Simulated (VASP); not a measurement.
# SiSe (P-6m2) in VASP: further runs

Runs on SiSe. Level: PBE. Tasks: single point.

Program: VASP 6.6.1. These are calculated values, not measurements. Logs are shortened: lines on timing, memory, paths and dates and some standing lists are left out, and cuts for length are marked.

## 1. The cell of the first run

Symmetry: P-6m2, No. 187, hexagonal system. The conventional cell has a = 3.522 Å, b = 3.522 Å, c = 3.525 Å, α = 90.00°, β = 90.00°, γ = 120.00°. Si (site symmetry -6m2) has 6 Se at 2.69 Å and 8 Si at 3.52 to 3.53 Å within 3.6 Å. Within 3.6 Å of Se (site symmetry -6m2) lie 6 Si at 2.69 Å and 8 Se at 3.52 to 3.53 Å.

## 2. Single point, PBE

The input, INCAR:

```
SYSTEM = SiSe
PREC     = Accurate       ! precision mode
ENCUT    = 500            ! plane-wave cutoff, eV
EDIFF    = 1E-6           ! SCF threshold, eV
ISMEAR   = -1             ! smearing method
SIGMA    = 0.05           ! smearing width, eV
LREAL    = .False.        ! projectors in reciprocal space
LASPH    = .True.         ! aspherical terms in the spheres
NELM     = 120            ! most SCF steps
ALGO     = Normal         ! electronic algorithm
ISIF     = 2              ! what is computed and relaxed
LWAVE    = .False.        ! write WAVECAR
LCHARG   = .False.        ! write CHGCAR
GGA      = PE             ! functional
NBANDS   = 12             ! bands
GGA_COMPAT= .False.
```

The input, KPOINTS:

```
Automatic mesh
0
Gamma
  9 9 7
  0 0 0
```

The input, POSCAR:

```
SiSe
1.0
    3.5218079781      0.0000000000      0.0000000000
   -1.7609039890      3.0499707371      0.0000000000
    0.0000000000      0.0000000000      3.5252659170
Si Se
1 1
Direct
    0.6666700000      0.3333300000      0.5000000000
    0.0000000000      0.0000000000      0.0000000000
```

Potentials or basis: VASP PAW PBE potentials, release 64 (Si, Se).

Command:

```sh
$ cat potpaw_PBE.64/Si/POTCAR potpaw_PBE.64/Se/POTCAR > POTCAR
$ mpirun -np 1 vasp_std > vasp.out
```

OUTCAR:

```text
SYSTEM = SiSe
   PREC = Accurate
   ENCUT = 500
   EDIFF = 1E-6
   ISMEAR = -1
   LREAL = .False.
   LASPH = .True.
   NELM = 120
   ISIF = 2
   GGA = PE

 ion  position               nearest neighbor table
   1  0.667  0.333  0.500-   2 2.69   2 2.69   2 2.69   2 2.69   2 2.69   2 2.69
   2  0.000  0.000  0.000-   1 2.69   1 2.69   1 2.69   1 2.69   1 2.69   1 2.69

  LATTYP: Found a hexagonal cell.
 ALAT       =     3.5218079781
 C/A-ratio  =     1.0009818647

  Lattice vectors:

 A1 = (   3.5218079781,   0.0000000000,   0.0000000000)
 A2 = (  -1.7609039890,   3.0499707371,   0.0000000000)
 A3 = (   0.0000000000,   0.0000000000,   3.5252659170)

Analysis of symmetry for initial positions (statically):
=====================================================================
 Subroutine PRICEL returns:
 Original cell was already a primitive cell.

 Routine SETGRP: Setting up the symmetry group for a
 hexagonal supercell.

 Subroutine GETGRP returns: Found  4 space group operations
 (whereof  4 operations were pure point group operations)
 out of a pool of 24 trial point group operations.

The static configuration has the point symmetry C_2v.

Analysis of symmetry for dynamics (positions and initial velocities):
=====================================================================
 Subroutine PRICEL returns:
 Original cell was already a primitive cell.

 Routine SETGRP: Setting up the symmetry group for a
 hexagonal supercell.

 Subroutine GETGRP returns: Found  4 space group operations
 (whereof  4 operations were pure point group operations)
 out of a pool of 24 trial point group operations.

The dynamic configuration has the point symmetry C_2v.

 Subroutine INISYM returns: Found  4 space group operations
 (whereof  4 operations are pure point group operations),
 and found     1 'primitive' translations

----------------------------------------------------------------------------------------

                                     Primitive cell

  volume of cell :      37.8663

  direct lattice vectors                    reciprocal lattice vectors
     3.521807978  0.000000000  0.000000000     0.283945066  0.163935999  0.000000000
    -1.760903989  3.049970737  0.000000000     0.000000000  0.327871998  0.000000000
     0.000000000  0.000000000  3.525265917     0.000000000  0.000000000  0.283666544

  length of vectors
     3.521807978  3.521804134  3.525265917     0.327871640  0.327871998  0.283666544

  position of ions in fractional coordinates (direct lattice)
     0.666670000  0.333330000  0.500000000
     0.000000000  0.000000000  0.000000000

  ion indices of the primitive-cell ions
   primitive index   ion index
                 1           1
                 2           2

----------------------------------------------------------------------------------------

 KPOINTS: Automatic mesh

Automatic generation of k-mesh.
 Grid dimensions read from file:
 generate k-points for:    9    9    7

 Generating k-lattice:

  Cartesian coordinates                     Fractional coordinates (reciprocal lattice)
     0.031549452  0.018215111  0.000000000     0.111111111  0.000000000  0.000000000
     0.000000000  0.036430222  0.000000000     0.000000000  0.111111111  0.000000000
     0.000000000  0.000000000  0.040523792     0.000000000  0.000000000  0.142857143

  Length of vectors
     0.036430182  0.036430222  0.040523792

  Shift w.r.t. Gamma in fractional coordinates (k-lattice)
     0.000000000  0.000000000  0.000000000

 Subroutine IBZKPT returns following result:
 ===========================================

 Found    100 irreducible k-points:

 Following reciprocal coordinates:
            Coordinates               Weight
  0.000000  0.000000  0.000000      1.000000
  0.111111 -0.000000  0.000000      4.000000
 -0.111111  0.111111  0.000000      2.000000
  0.222222  0.000000  0.000000      4.000000
 -0.222222  0.222222  0.000000      2.000000
  0.333333  0.000000  0.000000      4.000000
[... 16 lines left out ...]
 -0.222222 -0.444444  0.000000      4.000000
  0.444444  0.333333  0.000000      4.000000
 [... further k-points ...]
   k-points           NKPTS =    100   k-points in BZ     NKDIM =    100   number of bands    NBANDS=     12
   number of dos      NEDOS =    301   number of ions     NIONS =      2
   total plane-waves  NPLWV =  21952
   dimension x,y,z NGX =    28 NGY =   28 NGZ =   28
   dimension x,y,z NGXF=    56 NGYF=   56 NGZF=   56
   ions per type =               1   1
   NGX,Y,Z   is equivalent  to a cutoff of  13.22, 13.22, 13.20 a.u.
   NGXF,Y,Z  is equivalent  to a cutoff of  26.43, 26.43, 26.41 a.u.
 SYSTEM =  SiSe
   PREC   = accura    normal or accurate (medium, high low for compatibility)
   ISTART =      0    job   : 0-new  1-cont  2-samecut
   ICHARG =      2    charge: 1-file 2-atom 10-const
   ISPIN  =      1    spin polarized calculation?
   LNONCOLLINEAR =      F non collinear calculations
   LSORBIT =      F    spin-orbit coupling
   LASPH  =      T    aspherical Exc in radial PAW
   ENCUT  =  500.0 eV  36.75 Ry    6.06 a.u.   6.42  6.42  6.43*2*pi/ulx,y,z
   NELM   =    120;   NELMIN=  2; NELMDL= -5     # of ELM steps
   EDIFF  = 0.1E-05   stopping-criterion for ELM
   LREAL  =      F    real-space projection
   EDIFFG = 0.1E-04   stopping-criterion for IOM
   NSW    =      0    number of steps for IOM
   IBRION =     -1    ionic relax: 0-MD 1-quasi-New 2-CG
   NFREE  =      0    steps in history (QN), initial steepest desc. (CG)
   ISIF   =      2    stress and relaxation
   ISYM   =      2    0-nonsym 1-usesym 2-fastsym
   POTIM  = 0.5000    time-step for ionic-motion
   TEBEG  =    0.0;   TEEND  =   0.0 temperature during run
   PSTRESS=    0.0 pullay stress
   NELECT =      10.0000    total number of electrons
   NUPDOWN=      -1.0000    fix difference up-down
   EMIN   =  10.00;   EMAX   =-10.00  energy-range for DOS
   EFERMI =   0.00;   METHOD = LEGACY
   ISMEAR =    -1;   SIGMA  =   0.05  broadening in eV -4-tet -1-fermi 0-gaus
   EFERMI_NEDOS =   21; number of points for ismear=-14 and -15
   IALGO  =     38    algorithm
   IMIX   =      4    mixing-type and parameters
     AMIX     =   0.40;   BMIX     =  1.00
     AMIX_MAG =   1.60;   BMIX_MAG =  1.00
  volume/ion in A,a.u.               =      18.93       127.77
  Fermi-wavevector in a.u.,A,eV,Ry     =   1.050325  1.984827 15.009714  1.103183
  Thomas-Fermi vector in A             =   2.185324
   LORBIT       =      0    0 simple, 1 ext, 2 COOP (PROOUT), +10 PAW based schemes
   GGA     = PE    functional components
   LHFCALC =     F    Hartree Fock is set to
   AEXX    =    0.0000 exact exchange contribution
   IVDW    =     0    specifies the selected vdW correction
   LEPSILON=     F    determine dielectric tensor
   LRPA    =     F    only Hartree local field effects (RPA)
 non-spin polarized calculation
  energy-cutoff  :      500.00
  volume of cell :       37.87
 maximum number of plane-waves:       975
 NGX is ok and might be reduce to    28

 number of electron      10.0000000 magnetization

 Free energy of the ion-electron system (eV)
  ---------------------------------------------------
  ext. energy  EPLUGINS =         0.00000000
  ---------------------------------------------------
  free energy    TOTEN  =        -8.37575833 eV

  energy without entropy =       -8.36687007  energy(sigma->0) =       -8.37131420

 E-fermi :   6.9836     XC(G=0): -10.3669

 val. band max:        6.9614476038   @ k =   0.2222   0.2222   0.1429
 cond. band min:       6.9979515671   @ k =   0.3333   0.1111   0.4286
 fundamental gap:      0.0365039633
 Fermi energy:         6.9836459973

 k-point     1 :       0.0000    0.0000    0.0000
  band No.  band energies     occupation
      1      -8.9018      2.00000
      2       2.4245      2.00000
      3       2.9456      2.00000
      4       4.9757      2.00000
      5       4.9758      2.00000
      6       9.8169      0.00000
      7       9.8170      0.00000
      8      10.1686      0.00000
      9      14.1171      0.00000
     10      14.9791      0.00000
     11      17.8224      0.00000
     12      17.8225      0.00000

 k-point     2 :       0.1111   -0.0000    0.0000
  band No.  band energies     occupation
      1      -8.7584      2.00000
      2       1.8378      2.00000
      3       3.0938      2.00000
      4       4.6784      2.00000
      5       4.8871      2.00000
      6       9.2697      0.00000
      7      10.3118      0.00000
      8      11.0883      0.00000
      9      13.2826      0.00000
     10      15.4482      0.00000
     11      17.5681      0.00000
     12      17.6386      0.00000

 k-point     3 :      -0.1111    0.1111    0.0000
  band No.  band energies     occupation
      1      -8.7584      2.00000
      2       1.8377      2.00000
      3       3.0938      2.00000
      4       4.6785      2.00000
      5       4.8871      2.00000
      6       9.2697      0.00000
      7      10.3117      0.00000
      8      11.0883      0.00000
      9      13.2826      0.00000
     10      15.4481      0.00000
     11      17.5681      0.00000
     12      17.6386      0.00000
[... 286 lines left out ...]
 k-point    23 :      -0.2222   -0.4444    0.0000
  band No.  band energies     occupation
      1      -7.0389      2.00000
      2      -2.0096      2.00000
      3       1.1394      2.00000
      4       4.9961      2.00000
      5       7.2683      0.00671
      6       8.8160      0.00000
      7       9.0926      0.00000
      8      11.0152      0.00000
      9      12.8674      0.00000
     10      14.0540      0.00000
     11      15.2901      0.00000
     12      18.0015      0.00000

 k-point    24 :       0.4444    0.3333    0.0000
  band No.  band energies     occupation
      1      -7.0389      2.00000
      2      -2.0096      2.00000
      3       1.1395      2.00000
      4       4.9961      2.00000
      5       7.2684      0.00671
      6       8.8159      0.00000
      7       9.0926      0.00000
      8      11.0152      0.00000
      9      12.8674      0.00000
     10      14.0541      0.00000
     11      15.2901      0.00000
     12      18.0015      0.00000

 [... further k-points ...]

------------------------ aborting loop because EDIFF is reached ----------------------------------------

  FORCE on cell =-STRESS in cart. coord.  units (eV):
  Direction    XX          YY          ZZ          XY          YZ          ZX
  --------------------------------------------------------------------------------------
  -------------------------------------------------------------------------------------
  Total        0.7898062      0.7897839      1.3535725     -0.0000173      0.0000000      0.0000000
  in kB       33.4178026     33.4168595     57.2715409     -0.0007325      0.0000000      0.0000000
  external PRESSURE =      41.3687344 kB  Pullay stress =       0.0000000 kB

 VOLUME and BASIS-vectors are now :
 -----------------------------------------------------------------------------
  energy-cutoff  :      500.00
  volume of cell :       37.87
      direct lattice vectors                 reciprocal lattice vectors
     3.521807978  0.000000000  0.000000000     0.283945066  0.163935999  0.000000000
    -1.760903989  3.049970737  0.000000000     0.000000000  0.327871998  0.000000000
     0.000000000  0.000000000  3.525265917     0.000000000  0.000000000  0.283666544

 POSITION                                       TOTAL-FORCE (eV/Angst)
 -----------------------------------------------------------------------------------
      1.76092      1.01665      1.76263        -0.000030      0.000017      0.000000
      0.00000      0.00000      0.00000         0.000030     -0.000017      0.000000
 -----------------------------------------------------------------------------------
    total drift:                                0.000005      0.000007     -0.000000

  FREE ENERGIE OF THE ION-ELECTRON SYSTEM (eV)
  ---------------------------------------------------
  free  energy   TOTEN  =        -8.3757583306 eV

  energy  without entropy=       -8.3668700740  energy(sigma->0) =       -8.37131420
```

It took 25 s on 1 thread of Intel Xeon 8481C, shared host; peak memory 0.18 GiB.

Results:

```yaml
Free_energy: -8.3758 eV
Pressure: 4.1 GPa
Band_gap_on_the_k_mesh: zero (bands 5 and 6 overlap by 3.31 eV)
```

Caveat: the cell stands under pressure.

## 3. Single point, PBE

This run uses another cell than the first one, of 20.14 Å³/atom.

The input, INCAR:

```
PREC     = Accurate       # precision mode
ENCUT    = 500            # plane-wave cutoff, eV
EDIFF    = 1E-6           # SCF threshold, eV
ISMEAR   = -1             # smearing method
SIGMA    = 0.03           # smearing width, eV
LREAL    = F              # projectors in reciprocal space
LASPH    = T              # aspherical terms in the spheres
NELM     = 120            # most SCF steps
ALGO     = Normal         # electronic algorithm
ISIF     = 2              # what is computed and relaxed
LWAVE    = F              # write WAVECAR
LCHARG   = F              # write CHGCAR
GGA      = PE             # functional
NBANDS   = 12             # bands
GGA_COMPAT= F
```

The input, KPOINTS:

```
Automatic mesh
0
Gamma
  5 5 4
```

The input, POSCAR:

```
SiSe
1.0
    3.5952000000      0.0000000000      0.0000000000
   -1.7976000000      3.1135300000      0.0000000000
    0.0000000000      0.0000000000      3.5987300000
Si Se
1 1
Direct
    0.6666700000      0.3333300000      0.5000000000
    0.0000000000      0.0000000000      0.0000000000
```

Potentials or basis: VASP PAW PBE potentials, release 64 (Si, Se).

Command:

```sh
$ cat potpaw_PBE.64/Si/POTCAR potpaw_PBE.64/Se/POTCAR > POTCAR
$ mpirun -np 1 vasp_std > vasp.out
```

Wall time 8.8 s (1 thread of Intel Xeon (Emerald Rapids), shared host); peak memory 0.16 GiB.

Results (log left out):

```
Free energy            : -8.5033 eV
Pressure               : -0.6 GPa
Band gap on the k mesh : zero (bands 5 and 6 overlap by 2.79 eV)
```

Stress tensor (GPa, compression positive):
```
-0.57  0.00  0.00
 0.00 -0.57  0.00
 0.00  0.00 -0.68
```

Levels at points of the mesh, in eV from the Fermi level:
```tsv
k point	band 1	band 2	band 3	band 4	band 5	band 6	band 7	band 8	band 9	band 10
(0.00, 0.00, 0.00)	-15.48	-4.91	-3.89	-2.00	-2.00	2.68	2.68	3.29	6.53	7.83
(0.00, 0.00, 0.50)	-14.30	-10.05	-0.96	-0.96	1.31	1.92	2.54	2.54	7.14	7.14
```

Caveat: the k points lie up to 0.44 Å⁻¹ apart, too coarse for converged energies and pressures of a metal.

The gap in the log of VASP goes by the Fermi energy; the results here count the filled bands.